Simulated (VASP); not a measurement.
# W (Pm-3m) in VASP: single point with r2SCAN+D4

Aim: the single point of W with r2SCAN+D4.

All numbers are computed with VASP 6.6.1; they aren't measurements. Logs are shortened: lines on timing, memory, paths and dates and some standing lists are left out, and cuts for length are marked.

### Step 1. The cell of the first run

It takes space group Pm-3m (No. 221, cubic). The conventional cell has a = 2.624 Å, b = 2.624 Å, c = 2.624 Å, α = 90.00°, β = 90.00°, γ = 90.00°. Within 3.5 Å of W (site symmetry m-3m) lie 6 W at 2.62 Å.

This isn't the form of W at room conditions, which is bcc.

### Step 2. Single point, r2SCAN+D4

Input file POSCAR:

```
W
1.0
    2.6242954182      0.0000000000      0.0000000000
    0.0000000000      2.6242954182      0.0000000000
    0.0000000000      0.0000000000      2.6242954182
W
1
Direct
    0.0000000000      0.0000000000      0.0000000000
```

Input file INCAR.step1:

```
ALGO = Normal
EDIFF = 1E-5
ENCUT = 550
GGA = PE
GGA_COMPAT = False
ISMEAR = -1
LASPH = True
LCHARG = False
LREAL = False
LWAVE = True
NBANDS = 13
NELM = 120
PREC = Accurate
SIGMA = 0.1
```

Input file INCAR.step2:

```
ALGO = Normal
EDIFF = 1E-6
ENCUT = 550
GGA_COMPAT = False
ISIF = 2
ISMEAR = -1
ISTART = 1
IVDW = 13
LASPH = True
LCHARG = False
LMIXTAU = True
LREAL = False
LWAVE = False
METAGGA = R2SCAN
NBANDS = 13
NELM = 120
PREC = Accurate
SIGMA = 0.1
VDW_A1 = 0.51559235
VDW_A2 = 5.77342911
VDW_S6 = 1.0
VDW_S8 = 0.6018749
```

Input file KPOINTS:

```
k-points
0
Gamma
  8 8 8
```

Potentials or basis: VASP PAW PBE potentials, release 64 (W_sv).

Run with:

```
> cat potpaw_PBE.64/W_sv/POTCAR > POTCAR
> cp INCAR.step1 INCAR
> mpirun -np 1 vasp_std > vasp.out
> cp INCAR.step2 INCAR
> mpirun -np 1 vasp_std > vasp.out
```

OUTCAR:

```text
EDIFF = 1E-6
   ENCUT = 550
   ISIF = 2
   ISMEAR = -1
   ISTART = 1
   IVDW = 13
   LASPH = True
   LREAL = False
   METAGGA = R2SCAN
   NELM = 120
   PREC = Accurate

 ion  position               nearest neighbor table
   1  0.000  0.000  0.000-

  LATTYP: Found a simple cubic cell.
 ALAT       =     2.6242954182

  Lattice vectors:

 A1 = (   2.6242954182,   0.0000000000,   0.0000000000)
 A2 = (   0.0000000000,   2.6242954182,   0.0000000000)
 A3 = (   0.0000000000,   0.0000000000,   2.6242954182)

Analysis of symmetry for initial positions (statically):
=====================================================================
 Subroutine PRICEL returns:
 Original cell was already a primitive cell.

 Routine SETGRP: Setting up the symmetry group for a
 simple cubic supercell.

 Subroutine GETGRP returns: Found 48 space group operations
 (whereof 48 operations were pure point group operations)
 out of a pool of 48 trial point group operations.

The static configuration has the point symmetry O_h .

Analysis of symmetry for dynamics (positions and initial velocities):
=====================================================================
 Subroutine PRICEL returns:
 Original cell was already a primitive cell.

 Routine SETGRP: Setting up the symmetry group for a
 simple cubic supercell.

 Subroutine GETGRP returns: Found 48 space group operations
 (whereof 48 operations were pure point group operations)
 out of a pool of 48 trial point group operations.

The dynamic configuration has the point symmetry O_h .

 Subroutine INISYM returns: Found 48 space group operations
 (whereof 48 operations are pure point group operations),
 and found     1 'primitive' translations

----------------------------------------------------------------------------------------

                                     Primitive cell

  volume of cell :      18.0733

  direct lattice vectors                    reciprocal lattice vectors
     2.624295418  0.000000000  0.000000000     0.381054661  0.000000000  0.000000000
     0.000000000  2.624295418  0.000000000     0.000000000  0.381054661  0.000000000
     0.000000000  0.000000000  2.624295418     0.000000000  0.000000000  0.381054661

  length of vectors
     2.624295418  2.624295418  2.624295418     0.381054661  0.381054661  0.381054661

  position of ions in fractional coordinates (direct lattice)
     0.000000000  0.000000000  0.000000000

  ion indices of the primitive-cell ions
   primitive index   ion index
                 1           1

----------------------------------------------------------------------------------------

 KPOINTS: k-points

Automatic generation of k-mesh.
 Grid dimensions read from file:
 generate k-points for:    8    8    8

 Generating k-lattice:

  Cartesian coordinates                     Fractional coordinates (reciprocal lattice)
     0.047631833  0.000000000  0.000000000     0.125000000  0.000000000  0.000000000
     0.000000000  0.047631833  0.000000000     0.000000000  0.125000000  0.000000000
     0.000000000  0.000000000  0.047631833     0.000000000  0.000000000  0.125000000

  Length of vectors
     0.047631833  0.047631833  0.047631833

  Shift w.r.t. Gamma in fractional coordinates (k-lattice)
     0.000000000  0.000000000  0.000000000

 Subroutine IBZKPT returns following result:
 ===========================================

 Found     35 irreducible k-points:

 Following reciprocal coordinates:
            Coordinates               Weight
  0.000000  0.000000  0.000000      1.000000
  0.125000  0.000000  0.000000      6.000000
  0.250000  0.000000  0.000000      6.000000
  0.375000  0.000000  0.000000      6.000000
  0.500000  0.000000  0.000000      3.000000
  0.125000  0.125000  0.000000     12.000000
[... 16 lines left out ...]
  0.375000  0.375000  0.125000     24.000000
  0.500000  0.375000  0.125000     24.000000
 [... further k-points ...]
   k-points           NKPTS =     35   k-points in BZ     NKDIM =     35   number of bands    NBANDS=     13
   number of dos      NEDOS =    301   number of ions     NIONS =      1
   total plane-waves  NPLWV =   8000
   dimension x,y,z NGX =    20 NGY =   20 NGZ =   20
   dimension x,y,z NGXF=    40 NGYF=   40 NGZF=   40
   ions per type =               1
   NGX,Y,Z   is equivalent  to a cutoff of  12.67, 12.67, 12.67 a.u.
   NGXF,Y,Z  is equivalent  to a cutoff of  25.34, 25.34, 25.34 a.u.
 SYSTEM =  unknown system
   PREC   = accura    normal or accurate (medium, high low for compatibility)
   ISTART =      1    job   : 0-new  1-cont  2-samecut
   ICHARG =      0    charge: 1-file 2-atom 10-const
   ISPIN  =      1    spin polarized calculation?
   LNONCOLLINEAR =      F non collinear calculations
   LSORBIT =      F    spin-orbit coupling
   LASPH  =      T    aspherical Exc in radial PAW
   ENCUT  =  550.0 eV  40.42 Ry    6.36 a.u.   5.02  5.02  5.02*2*pi/ulx,y,z
   NELM   =    120;   NELMIN=  2; NELMDL=  0     # of ELM steps
   EDIFF  = 0.1E-05   stopping-criterion for ELM
   LREAL  =      F    real-space projection
   EDIFFG = 0.1E-04   stopping-criterion for IOM
   NSW    =      0    number of steps for IOM
   IBRION =     -1    ionic relax: 0-MD 1-quasi-New 2-CG
   NFREE  =      0    steps in history (QN), initial steepest desc. (CG)
   ISIF   =      2    stress and relaxation
   ISYM   =      2    0-nonsym 1-usesym 2-fastsym
   POTIM  = 0.5000    time-step for ionic-motion
   TEBEG  =    0.0;   TEEND  =   0.0 temperature during run
   PSTRESS=    0.0 pullay stress
   NELECT =      14.0000    total number of electrons
   NUPDOWN=      -1.0000    fix difference up-down
   EMIN   =  10.00;   EMAX   =-10.00  energy-range for DOS
   EFERMI =   0.00;   METHOD = LEGACY
   ISMEAR =    -1;   SIGMA  =   0.10  broadening in eV -4-tet -1-fermi 0-gaus
   EFERMI_NEDOS =   21; number of points for ismear=-14 and -15
   IALGO  =     38    algorithm
   IMIX   =      4    mixing-type and parameters
     AMIX     =   0.40;   BMIX     =  1.00
     AMIX_MAG =   1.60;   BMIX_MAG =  1.00
  volume/ion in A,a.u.               =      18.07       121.96
  Fermi-wavevector in a.u.,A,eV,Ry     =   1.503505  2.841212 30.756328  2.260526
  Thomas-Fermi vector in A             =   2.614606
   LORBIT       =      0    0 simple, 1 ext, 2 COOP (PROOUT), +10 PAW based schemes
   METAGGA = R2SCAN    functional components
   LHFCALC =     F    Hartree Fock is set to
   AEXX    =    0.0000 exact exchange contribution
   IVDW    =    13    specifies the selected vdW correction
   LEPSILON=     F    determine dielectric tensor
   LRPA    =     F    only Hartree local field effects (RPA)
 non-spin polarized calculation
  energy-cutoff  :      550.00
  volume of cell :       18.07
 maximum number of plane-waves:       552
   NGX = 11   NGY = 11   NGZ = 11

 number of electron      14.0000002 magnetization

 Free energy of the ion-electron system (eV)
  ---------------------------------------------------
  ext. energy  EPLUGINS =         0.00000000
  ---------------------------------------------------
  free energy    TOTEN  =       -49.77035117 eV

  energy without entropy =      -49.73225369  energy(sigma->0) =      -49.75130243

 E-fermi :   9.5059     XC(G=0): -13.8984

 val. band max:        9.4728053613   @ k =   0.5000   0.2500   0.2500
 cond. band min:       9.5504228368   @ k =   0.3750   0.2500   0.2500
 fundamental gap:      0.0776174754
 Fermi energy:         9.5058864583

 k-point     1 :       0.0000    0.0000    0.0000
  band No.  band energies     occupation
      1     -66.5848      2.00000
      2     -29.4889      2.00000
      3     -29.4889      2.00000
      4     -29.4889      2.00000
      5       0.3677      2.00000
      6       4.6823      2.00000
      7       4.6823      2.00000
      8      14.5364      0.00000
      9      14.5364      0.00000
     10      14.5364      0.00000
     11      25.1171      0.00000
     12      25.1171      0.00000
     13      25.1171      0.00000

 k-point     2 :       0.1250    0.0000    0.0000
  band No.  band energies     occupation
      1     -66.5682      2.00000
      2     -29.7106      2.00000
      3     -29.4705      2.00000
      4     -29.4705      2.00000
      5       0.8832      2.00000
      6       4.8192      2.00000
      7       5.2498      2.00000
      8      13.7303      0.00000
      9      13.7303      0.00000
     10      14.5944      0.00000
     11      22.8019      0.00000
     12      26.2010      0.00000
     13      26.2010      0.00000

 k-point     3 :       0.2500    0.0000    0.0000
  band No.  band energies     occupation
      1     -66.5280      2.00000
      2     -30.2228      2.00000
      3     -29.4260      2.00000
      4     -29.4260      2.00000
      5       2.0986      2.00000
      6       5.1691      2.00000
      7       6.7804      2.00000
      8      12.2051      0.00000
      9      12.2051      0.00000
     10      14.7371      0.00000
     11      19.8189      0.00000
     12      27.1075      0.00000
     13      28.4337      0.00000
[... 305 lines left out ...]
 k-point    23 :       0.3750    0.3750    0.1250
  band No.  band energies     occupation
      1     -66.3768      2.00000
      2     -30.5335      2.00000
      3     -30.5151      2.00000
      4     -29.4812      2.00000
      5       4.6177      2.00000
      6       6.7277      2.00000
      7       9.7911      0.10911
      8       9.7971      0.10308
      9      12.7483      0.00000
     10      13.6151      0.00000
     11      20.3384      0.00000
     12      23.5793      0.00000
     13      26.8819      0.00000

 k-point    24 :       0.5000    0.3750    0.1250
  band No.  band energies     occupation
      1     -66.3604      2.00000
      2     -30.7090      2.00000
      3     -30.4972      2.00000
      4     -29.4618      2.00000
      5       4.2814      2.00000
      6       6.9948      2.00000
      7       9.4282      1.37007
      8       9.9292      0.02859
      9      13.2489      0.00000
     10      15.8742      0.00000
     11      18.6993      0.00000
     12      24.2849      0.00000
     13      25.3612      0.00000

 [... further k-points ...]

------------------------ aborting loop because EDIFF is reached ----------------------------------------

  DFT-D4 for vdW energy calculation

  Edisp (eV):   -0.19615

  FORCE on cell =-STRESS in cart. coord.  units (eV):
  Direction    XX          YY          ZZ          XY          YZ          ZX
  --------------------------------------------------------------------------------------
  -------------------------------------------------------------------------------------
  Total       0.12813     0.12813     0.12813     0.00000     0.00000    -0.00000
  in kB      11.35828    11.35828    11.35828     0.00000     0.00000    -0.00000
  external pressure =       11.36 kB  Pullay stress =        0.00 kB

 VOLUME and BASIS-vectors are now :
 -----------------------------------------------------------------------------
  energy-cutoff  :      550.00
  volume of cell :       18.07
      direct lattice vectors                 reciprocal lattice vectors
     2.624295418  0.000000000  0.000000000     0.381054661  0.000000000  0.000000000
     0.000000000  2.624295418  0.000000000     0.000000000  0.381054661  0.000000000
     0.000000000  0.000000000  2.624295418     0.000000000  0.000000000  0.381054661

 POSITION                                       TOTAL-FORCE (eV/Angst)
 -----------------------------------------------------------------------------------
      0.00000      0.00000      0.00000         0.000000      0.000000      0.000000
 -----------------------------------------------------------------------------------
    total drift:                               -0.000000      0.000000      0.000000

  FREE ENERGIE OF THE ION-ELECTRON SYSTEM (eV)
  ---------------------------------------------------
  free  energy   TOTEN  =       -49.9665021230 eV

  energy  without entropy=      -49.9284046455  energy(sigma->0) =      -49.94745338
```

Run time: 16 s. Hardware: 1 thread of Intel Xeon 8481C, shared host; peak memory 0.13 GiB.

Results:

```
Free energy                : -49.9665 eV
Pressure                   : 1.1 GPa
Band gap on the k mesh     : zero (bands 7 and 8 overlap by 2.41 eV)
Dispersion energy per atom : -0.196 eV
```

Levels at points of the mesh, in eV from the Fermi level:
```tsv
k point	band 5	band 6	band 7	band 8	band 9	band 10
(0.00, 0.00, 0.00)	-9.14	-4.82	-4.82	5.03	5.03	5.03
(0.50, 0.00, 0.00)	-5.46	-3.78	-0.96	1.06	1.06	5.44
(0.50, 0.50, 0.00)	-5.89	-3.22	1.87	1.87	4.87	4.87
(0.50, 0.50, 0.50)	-4.12	-4.12	-4.12	7.79	7.84	7.84
```

Caveat: the PAW data sets were made with another functional, which shifts forces and pressure a little; spin-orbit coupling is left out, which moves the levels of the heavy elements.

The gap in the log of VASP goes by the Fermi energy; the results here count the filled bands.